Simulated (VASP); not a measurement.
Set up this calculation in VASP 6.6.1, as the native input.

```yaml
Task: single point
Functional: PBE
Potentials_or_basis: VASP PAW PBE potentials, release 64 (P, Ga_d, As)
Cutoff: 520 eV
k_mesh: 2 × 2 × 2
Occupations: fermi-dirac, width 0.026 eV
Spin: no spin polarisation
Dipole_correction: no
Further_INCAR_settings: LREAL = Auto; ALGO = Normal; EDIFF = 1e-07; NBANDS = 86
```

The structure of Ga2AsP lies in POSCAR:

```
Ga2AsP
1.0
    7.8626560021      0.0000000000      0.0000000000
    0.0000000000      7.8626560021      0.0000000000
    0.0000000000      0.0000000000      5.5531814462
P Ga As
4 8 4
Direct
    0.0051711534      0.0073616345     -0.0085369082
   -0.0041600446      0.4905638755      0.0180262433
    0.5084931859     -0.0109754261      0.0015331752
    0.4963498338      0.4882090732     -0.0034074161
   -0.0059343815      0.2529268735      0.7573433429
    0.2615509313      0.0083662569      0.2326127847
   -0.0004643469      0.7481826750      0.7550938216
    0.2506700025      0.5089104749      0.2407731519
    0.5010092008      0.2460234811      0.7555625619
    0.7599220923     -0.0040289185      0.2456721455
    0.4954693425      0.7325730642      0.7541606628
    0.7433661092      0.4965200053      0.2502023414
    0.2459896503      0.2562069356      0.5087175752
    0.2469067704      0.7606022696      0.4890461488
    0.7512876054      0.2556557224      0.5063731533
    0.7481946302      0.7476003018      0.5006991086
```

One way to write it, as run:

INCAR

```
PREC = Accurate
ENCUT = 520
EDIFF = 1E-7
ISMEAR = -1
SIGMA = 0.026
LREAL = Auto
LASPH = T
NELM = 100
ALGO = Normal
ISIF = 2
LWAVE = F
LCHARG = T
GGA = PE
LELF = T
LVHAR = T
NBANDS = 86
```

KPOINTS

```
regular mesh
0
Gamma
  2 2 2
```

Potentials or basis: VASP PAW PBE potentials, release 64 (P, Ga_d, As).

The run is started by

```sh
$ cat potpaw_PBE.64/P/POTCAR potpaw_PBE.64/Ga_d/POTCAR potpaw_PBE.64/As/POTCAR > POTCAR
$ mpirun -np 1 vasp_std > vasp.out
```

It gave:

- Pressure: 2.9 GPa
- Largest force: 1.055 eV/Å
- Band gap on the k mesh: 1.04 eV

Caveat: the k points lie up to 0.57 Å⁻¹ apart; the atoms stand as in a frame of molecular dynamics; forces of over 1 eV/Å act on the atoms, so gaps and moduli don't describe the material at rest.

Run time: 4 min on 1 thread of Intel(R) Xeon(R) Platinum 8559C (Emerald Rapids), on a shared host, peak memory 0.44 GiB.
